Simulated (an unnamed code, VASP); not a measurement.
**GaSb in VASP and in the unnamed code**

```
CELL_PARAMETERS angstrom
4.27400 0.00000 0.00000
-2.13700 3.70139 0.00000
0.00000 0.00000 28.00000
ATOMIC_POSITIONS crystal
Ga 0.33333 0.66667 0.51889
Sb 0.66667 0.33333 0.48111
```

Alike in both runs: task single point; functional PBE; dispersion D3(BJ); k mesh 9 × 9 × 1; occupations gaussian, width 0.01 eV; no spin polarisation.

|  | VASP | unnamed code |
| --- | --- | --- |
| version | VASP 6.6.1 | unnamed code |
| potentials or method | VASP PAW PBE potentials, release 64 (Ga_d, Sb), cutoff 400 eV | scalar-relativistic, plane waves, PAW |
| valence electrons in the cell | 18 | 28 |

|  | VASP | unnamed code | unnamed code less VASP |
| --- | --- | --- | --- |
| gap on the k mesh at the Fermi level (eV) | 0.12 | 0.12 | +0.004 |
| least direct gap on the mesh (eV) | 0.98 | 0.99 | +0.009 |
| rms of the force components (eV/Å) | 0.645 | 0.654 | +0.0084 |

Atom by atom the forces differ by 0.008 eV/Å (rms over components). VASP's potentials hold 18 valence electrons a cell and the unnamed code's 28, so a difference there can come from the potentials and not from the codes.

Neither program's run includes spin-orbit coupling.

Time and hardware:

|  | VASP | unnamed code |
| --- | --- | --- |
| wall time | not given | 15 s |
| run on | 1 core | 1 thread |
| processor | Intel Xeon 8259CL | Arm Neoverse V1 |
| launch command | `mpirun -np 1 vasp_std > vasp.out` | `dft run input.yaml --threads 1 --pin off --max-ram 3072MiB --backend cpu --events-out ev --progress --plain --runs-dir out` |

Each run was timed once on a host shared with other jobs, which can slow it. A time includes anything else that the run computed. The unnamed code was a development build.
